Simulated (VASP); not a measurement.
Wanted: the native input for a VASP 6.6.1 run.

- Task: relaxation of the atoms
- Functional: PBE
- Dispersion: D3(BJ)
- Potentials or basis: VASP PAW PBE potentials, release 64 (Si, Cl)
- Cutoff: 520 eV
- k mesh: 1 × 1 × 1
- Occupations: gaussian, width 0.005 eV
- Spin: collinear spin
- Starting moments: [1.0, 0.0, 0.0, 0.0] μB
- Dipole correction: no
- Further INCAR settings: ALGO = Normal; EDIFF = 1e-06; ISYM = 0; IBRION = 2; EDIFFG = -0.01; NSW = 100

The structure of SiCl3 lies in POSCAR:

```
SiCl3
1.0
   15.0000000000      0.0000000000      0.0000000000
    0.0000000000     15.5000000000      0.0000000000
    0.0000000000      0.0000000000     16.0000000000
Si Cl
1 3
Direct
    0.5014835211      0.4989027168      0.4679021659
    0.6263117606      0.5008087349      0.5095067881
    0.4374318139      0.6063411837      0.5127825104
    0.4347729044      0.3939473646      0.5098085356
```

One way to write it, as run:

INCAR

```
SYSTEM = SiCl3
PREC = Accurate
ENCUT = 520
EDIFF = 1E-6
ISMEAR = 0
SIGMA = 0.005
LREAL = .False.
LASPH = .True.
NELM = 150
ALGO = Normal
ISIF = 2
LWAVE = .False.
LCHARG = .False.
ISPIN = 2
MAGMOM = 1 0 0 0
LORBIT = 11
GGA = PE
IVDW = 12
IBRION = 2
NSW = 100
EDIFFG = -0.01
ISYM = 0
```

KPOINTS

```
Automatic mesh
0
Gamma
  1 1 1
  0 0 0
```

Potentials or basis: VASP PAW PBE potentials, release 64 (Si, Cl).

Run with:

```sh
$ cat potpaw_PBE.64/Si/POTCAR potpaw_PBE.64/Cl/POTCAR > POTCAR
$ mpirun -np 2 vasp_gam > vasp.out
```

It gave:

```json
{
  "Energy gained by relaxing": "15.0 meV/atom",
  "Ionic steps": "12",
  "Largest force after relaxing": "0.007 eV/Å",
  "Gap between the frontier levels": "1.57 eV",
  "Net moment": "1.00 μB per cell",
  "Site moments": "Si +0.27; Cl +0.08 μB",
  "Valence electrons inside the program's atomic spheres": "Si 1.52; Cl 5.13",
  "Dispersion energy per atom": "-0.039 eV"
}
```

It took 32 min on 2 MPI ranks on Intel(R) Xeon(R) Platinum 8488C (Sapphire Rapids), on a shared host, peak memory 2 GiB a rank.
